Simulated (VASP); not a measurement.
# Cu (Fm-3m) in VASP: single point with PBEsol+D3(BJ)

Aim: the single point of Cu with PBEsol+D3(BJ).

Everything below comes from runs of VASP 6.6.1. Logs are shortened: lines on timing, memory, paths and dates and some standing lists are left out, and cuts for length are marked.

## Step 1: The cell of the first run

The structure is cubic, space group Fm-3m (No. 225). The conventional cell has a = 3.510 Å, b = 3.510 Å, c = 3.510 Å, α = 90.00°, β = 90.00°, γ = 90.00°. Cu (site symmetry m-3m) has 12 Cu at 2.48 Å within 3.3 Å.

## Step 2: Single point, PBEsol+D3(BJ)

INCAR

```
PREC = Accurate ; ENCUT = 600
EDIFF = 1E-6 ; ISMEAR = 0
SIGMA = 0.1 ; LREAL = False
LASPH = True ; NELM = 120
ALGO = Normal ; ISIF = 2
LWAVE = False ; LCHARG = False
GGA = PS ; IVDW = 12
NBANDS = 12 ; GGA_COMPAT = False
```

KPOINTS

```
Automatic mesh
0
Gamma
  20 20 20
```

POSCAR

```
Cu
1.0
    0.0000000000      1.7548243707      1.7548243707
    1.7548243707      0.0000000000      1.7548243707
    1.7548243707      1.7548243707      0.0000000000
Cu
1
Direct
    0.0000000000      0.0000000000      0.0000000000
```

Potentials or basis: VASP PAW PBE potentials, release 64 (Cu).

On the command line:

```
$ cat potpaw_PBE.64/Cu/POTCAR > POTCAR
$ mpirun -np 1 vasp_std > vasp.out
```

OUTCAR:

```text
PREC = Accurate
   ENCUT = 600
   EDIFF = 1E-6
   ISMEAR = 0
   LREAL = False
   LASPH = True
   NELM = 120
   ISIF = 2
   GGA = PS
   IVDW = 12
 IVDW          = 12

 ion  position               nearest neighbor table
   1  0.000  0.000  0.000-

  LATTYP: Found a face centered cubic cell.
 ALAT       =     3.5096487414

  Lattice vectors:

 A1 = (   0.0000000000,   1.7548243707,   1.7548243707)
 A2 = (   1.7548243707,   0.0000000000,   1.7548243707)
 A3 = (   1.7548243707,   1.7548243707,   0.0000000000)

Analysis of symmetry for initial positions (statically):
=====================================================================
 Subroutine PRICEL returns:
 Original cell was already a primitive cell.

 Routine SETGRP: Setting up the symmetry group for a
 face centered cubic supercell.

 Subroutine GETGRP returns: Found 48 space group operations
 (whereof 48 operations were pure point group operations)
 out of a pool of 48 trial point group operations.

The static configuration has the point symmetry O_h .

Analysis of symmetry for dynamics (positions and initial velocities):
=====================================================================
 Subroutine PRICEL returns:
 Original cell was already a primitive cell.

 Routine SETGRP: Setting up the symmetry group for a
 face centered cubic supercell.

 Subroutine GETGRP returns: Found 48 space group operations
 (whereof 48 operations were pure point group operations)
 out of a pool of 48 trial point group operations.

The dynamic configuration has the point symmetry O_h .

 Subroutine INISYM returns: Found 48 space group operations
 (whereof 48 operations are pure point group operations),
 and found     1 'primitive' translations

----------------------------------------------------------------------------------------

                                     Primitive cell

  volume of cell :      10.8076

  direct lattice vectors                    reciprocal lattice vectors
     0.000000000  1.754824371  1.754824371    -0.284928799  0.284928799  0.284928799
     1.754824371  0.000000000  1.754824371     0.284928799 -0.284928799  0.284928799
     1.754824371  1.754824371  0.000000000     0.284928799  0.284928799 -0.284928799

  length of vectors
     2.481696425  2.481696425  2.481696425     0.493511156  0.493511156  0.493511156

  position of ions in fractional coordinates (direct lattice)
     0.000000000  0.000000000  0.000000000

  ion indices of the primitive-cell ions
   primitive index   ion index
                 1           1

----------------------------------------------------------------------------------------

 KPOINTS: Automatic mesh

Automatic generation of k-mesh.
 Grid dimensions read from file:
 generate k-points for:   20   20   20

 Generating k-lattice:

  Cartesian coordinates                     Fractional coordinates (reciprocal lattice)
    -0.014246440  0.014246440  0.014246440     0.050000000  0.000000000  0.000000000
     0.014246440 -0.014246440  0.014246440     0.000000000  0.050000000  0.000000000
     0.014246440  0.014246440 -0.014246440     0.000000000  0.000000000  0.050000000

  Length of vectors
     0.024675558  0.024675558  0.024675558

  Shift w.r.t. Gamma in fractional coordinates (k-lattice)
     0.000000000  0.000000000  0.000000000

 Subroutine IBZKPT returns following result:
 ===========================================

 Found    256 irreducible k-points:

 Following reciprocal coordinates:
            Coordinates               Weight
  0.000000  0.000000  0.000000      1.000000
  0.050000  0.000000  0.000000      8.000000
  0.100000  0.000000  0.000000      8.000000
  0.150000  0.000000  0.000000      8.000000
  0.200000  0.000000  0.000000      8.000000
  0.250000  0.000000  0.000000      8.000000
[... 16 lines left out ...]
 -0.400000  0.050000  0.000000     24.000000
 -0.350000  0.050000  0.000000     24.000000
 [... further k-points ...]
   k-points           NKPTS =    256   k-points in BZ     NKDIM =    256   number of bands    NBANDS=     12
   number of dos      NEDOS =    301   number of ions     NIONS =      1
   total plane-waves  NPLWV =   8000
   dimension x,y,z NGX =    20 NGY =   20 NGZ =   20
   dimension x,y,z NGXF=    40 NGYF=   40 NGZF=   40
   ions per type =               1
   NGX,Y,Z   is equivalent  to a cutoff of  13.40, 13.40, 13.40 a.u.
   NGXF,Y,Z  is equivalent  to a cutoff of  26.80, 26.80, 26.80 a.u.
 SYSTEM =  unknown system
   PREC   = accura    normal or accurate (medium, high low for compatibility)
   ISTART =      0    job   : 0-new  1-cont  2-samecut
   ICHARG =      2    charge: 1-file 2-atom 10-const
   ISPIN  =      1    spin polarized calculation?
   LNONCOLLINEAR =      F non collinear calculations
   LSORBIT =      F    spin-orbit coupling
   LASPH  =      T    aspherical Exc in radial PAW
   ENCUT  =  600.0 eV  44.10 Ry    6.64 a.u.   4.96  4.96  4.96*2*pi/ulx,y,z
   NELM   =    120;   NELMIN=  2; NELMDL= -5     # of ELM steps
   EDIFF  = 0.1E-05   stopping-criterion for ELM
   LREAL  =      F    real-space projection
   EDIFFG = 0.1E-04   stopping-criterion for IOM
   NSW    =      0    number of steps for IOM
   IBRION =     -1    ionic relax: 0-MD 1-quasi-New 2-CG
   NFREE  =      0    steps in history (QN), initial steepest desc. (CG)
   ISIF   =      2    stress and relaxation
   ISYM   =      2    0-nonsym 1-usesym 2-fastsym
   POTIM  = 0.5000    time-step for ionic-motion
   TEBEG  =    0.0;   TEEND  =   0.0 temperature during run
   PSTRESS=    0.0 pullay stress
   NELECT =      11.0000    total number of electrons
   NUPDOWN=      -1.0000    fix difference up-down
   EMIN   =  10.00;   EMAX   =-10.00  energy-range for DOS
   EFERMI =   0.00;   METHOD = LEGACY
   ISMEAR =     0;   SIGMA  =   0.10  broadening in eV -4-tet -1-fermi 0-gaus
   EFERMI_NEDOS =   21; number of points for ismear=-14 and -15
   IALGO  =     38    algorithm
   IMIX   =      4    mixing-type and parameters
     AMIX     =   0.40;   BMIX     =  1.00
     AMIX_MAG =   1.60;   BMIX_MAG =  1.00
  volume/ion in A,a.u.               =      10.81        72.93
  Fermi-wavevector in a.u.,A,eV,Ry     =   1.646754  3.111914 36.896263  2.711799
  Thomas-Fermi vector in A             =   2.736329
   LORBIT       =      0    0 simple, 1 ext, 2 COOP (PROOUT), +10 PAW based schemes
   GGA     = PS    functional components
   LHFCALC =     F    Hartree Fock is set to
   AEXX    =    0.0000 exact exchange contribution
   IVDW    =    12    specifies the selected vdW correction
   LEPSILON=     F    determine dielectric tensor
   LRPA    =     F    only Hartree local field effects (RPA)
 non-spin polarized calculation
 Gauss-broadening in eV      SIGMA  =   0.10
  energy-cutoff  :      600.00
  volume of cell :       10.81
 maximum number of plane-waves:       371
   NGX =  9   NGY =  9   NGZ =  9

 number of electron      10.9999994 magnetization

 Free energy of the ion-electron system (eV)
  ---------------------------------------------------
  ext. energy  EPLUGINS =         0.00000000
  ---------------------------------------------------
  free energy    TOTEN  =        -4.29441656 eV

  energy without entropy =       -4.29314783  energy(sigma->0) =       -4.29378220

 E-fermi :   8.5239     XC(G=0): -13.4342

 val. band max:        8.5114550795   @ k =  -0.4500   0.1000   0.0000
 cond. band min:       8.5422833067   @ k =   0.5000   0.2500   0.1000
 fundamental gap:      0.0308282273
 Fermi energy:         8.5239358997

 k-point     1 :       0.0000    0.0000    0.0000
  band No.  band energies     occupation
      1      -1.5393      2.00000
      2       5.2360      2.00000
      3       5.2360      2.00000
      4       5.2360      2.00000
      5       6.1907      2.00000
      6       6.1907      2.00000
      7      31.8368      0.00000
      8      35.1535      0.00000
      9      35.1535      0.00000
     10      35.1535      0.00000
     11      37.7362      0.00000
     12      37.7362      0.00000

 k-point     2 :       0.0500    0.0000    0.0000
  band No.  band energies     occupation
      1      -1.4420      2.00000
      2       5.2131      2.00000
      3       5.2560      2.00000
      4       5.2560      2.00000
      5       6.1824      2.00000
      6       6.1824      2.00000
      7      31.4234      0.00000
      8      33.7877      0.00000
      9      34.8447      0.00000
     10      34.8447      0.00000
     11      38.1727      0.00000
     12      38.1727      0.00000

 k-point     3 :       0.1000    0.0000    0.0000
  band No.  band energies     occupation
      1      -1.1531      2.00000
      2       5.1495      2.00000
      3       5.3095      2.00000
      4       5.3095      2.00000
      5       6.1637      2.00000
      6       6.1637      2.00000
      7      29.5797      0.00000
      8      32.8538      0.00000
      9      34.2445      0.00000
     10      34.2445      0.00000
     11      39.1113      0.00000
     12      39.1113      0.00000

 k-point     4 :       0.1500    0.0000    0.0000
  band No.  band energies     occupation
      1      -0.6820      2.00000
      2       5.0608      2.00000
      3       5.3757      2.00000
      4       5.3757      2.00000
      5       6.1542      2.00000
      6       6.1542      2.00000
      7      26.9812      0.00000
      8      32.5362      0.00000
      9      33.6443      0.00000
     10      33.6443      0.00000
     11      39.5089      0.00000
     12      39.9584      0.00000

 k-point     5 :       0.2000    0.0000    0.0000
  band No.  band energies     occupation
      1      -0.0482      2.00000
      2       4.9740      2.00000
      3       5.4199      2.00000
      4       5.4199      2.00000
      5       6.1861      2.00000
      6       6.1861      2.00000
      7      24.3165      0.00000
      8      32.2219      0.00000
      9      33.1264      0.00000
     10      33.1264      0.00000
     11      39.5560      0.00000
     12      39.6412      0.00000
[... 228 lines left out ...]
      1       2.9794      2.00000
      2       5.1608      2.00000
      3       5.2333      2.00000
      4       6.3742      2.00000
      5       6.8428      2.00000
      6       7.7308      2.00000
      7      12.8567      0.00000
      8      29.6516      0.00000
      9      31.1392      0.00000
     10      31.2979      0.00000
     11      35.8231      0.00000
     12      35.9874      0.00000

 k-point    22 :      -0.4500    0.0500    0.0000
  band No.  band energies     occupation
      1       2.9624      2.00000
      2       5.1700      2.00000
      3       5.2339      2.00000
      4       6.3453      2.00000
      5       6.8001      2.00000
      6       7.6254      2.00000
      7      13.0893      0.00000
      8      29.4549      0.00000
      9      31.1917      0.00000
     10      31.6748      0.00000
     11      35.4187      0.00000
     12      36.2681      0.00000

 k-point    23 :      -0.4000    0.0500    0.0000
  band No.  band energies     occupation
      1       2.8200      2.00000
      2       5.2072      2.00000
      3       5.2616      2.00000
      4       5.9771      2.00000
      5       6.6970      2.00000
      6       7.1635      2.00000
      7      14.4409      0.00000
      8      29.3321      0.00000
      9      31.3489      0.00000
     10      32.3759      0.00000
     11      35.2153      0.00000
     12      36.6769      0.00000

 k-point    24 :      -0.3500    0.0500    0.0000
  band No.  band energies     occupation
      1       2.4643      2.00000
      2       5.2656      2.00000
      3       5.3124      2.00000
      4       5.4072      2.00000
      5       6.5479      2.00000
      6       6.8600      2.00000
      7      16.3509      0.00000
      8      29.3180      0.00000
      9      31.7159      0.00000
     10      33.1660      0.00000
     11      35.2756      0.00000
     12      37.1628      0.00000

 [... further k-points ...]

------------------------ aborting loop because EDIFF is reached ----------------------------------------

 Edisp (eV)   -0.57320

 E8    (eV) :    -0.3740

  FORCE on cell =-STRESS in cart. coord.  units (eV):
  Direction    XX          YY          ZZ          XY          YZ          ZX
  --------------------------------------------------------------------------------------
  -------------------------------------------------------------------------------------
  Total       0.05950     0.05950     0.05950     0.00000     0.00000    -0.00000
  in kB       8.82003     8.82003     8.82003     0.00000     0.00000    -0.00000
  external pressure =        8.82 kB  Pullay stress =        0.00 kB

 VOLUME and BASIS-vectors are now :
 -----------------------------------------------------------------------------
  energy-cutoff  :      600.00
  volume of cell :       10.81
      direct lattice vectors                 reciprocal lattice vectors
     0.000000000  1.754824371  1.754824371    -0.284928799  0.284928799  0.284928799
     1.754824371  0.000000000  1.754824371     0.284928799 -0.284928799  0.284928799
     1.754824371  1.754824371  0.000000000     0.284928799  0.284928799 -0.284928799

 POSITION                                       TOTAL-FORCE (eV/Angst)
 -----------------------------------------------------------------------------------
      0.00000      0.00000      0.00000         0.000000     -0.000000     -0.000000
 -----------------------------------------------------------------------------------
    total drift:                                0.000000      0.000000      0.000000

  FREE ENERGIE OF THE ION-ELECTRON SYSTEM (eV)
  ---------------------------------------------------
  free  energy   TOTEN  =        -4.8676163967 eV

  energy  without entropy=       -4.8663476649  energy(sigma->0) =       -4.86698203
```

Run time: 29 s. Hardware: 1 thread of Intel Xeon (Emerald Rapids), shared host; peak memory 0.16 GiB.

Results:

```yaml
Free_energy: -4.8676 eV
Pressure: 0.9 GPa
Band_gap_on_the_k_mesh: zero (an odd number of electrons rules out a gap without spin polarisation)
Dispersion_energy_per_atom: -0.573 eV
```

Levels at points of the mesh, in eV from the Fermi level:
```
           k point  band 2  band 3  band 4  band 5  band 6  band 7  band 8  band 9  band 10  band 11
(0.00, 0.00, 0.00)   -3.29   -3.29   -3.29   -2.33   -2.33   23.31   26.63   26.63    26.63    29.21
(0.50, 0.00, 0.00)   -3.33   -3.33   -1.68   -1.68   -1.28    4.23   21.76   23.45    23.45    26.37
(0.50, 0.50, 0.00)   -4.89   -1.70   -1.52   -1.52    1.41    7.76   13.76   13.76    18.51    21.79
```

Caveat: the PAW data sets were made with another functional, which shifts forces and pressure a little.

The gap in the log of VASP goes by the Fermi energy; the results here count the filled bands.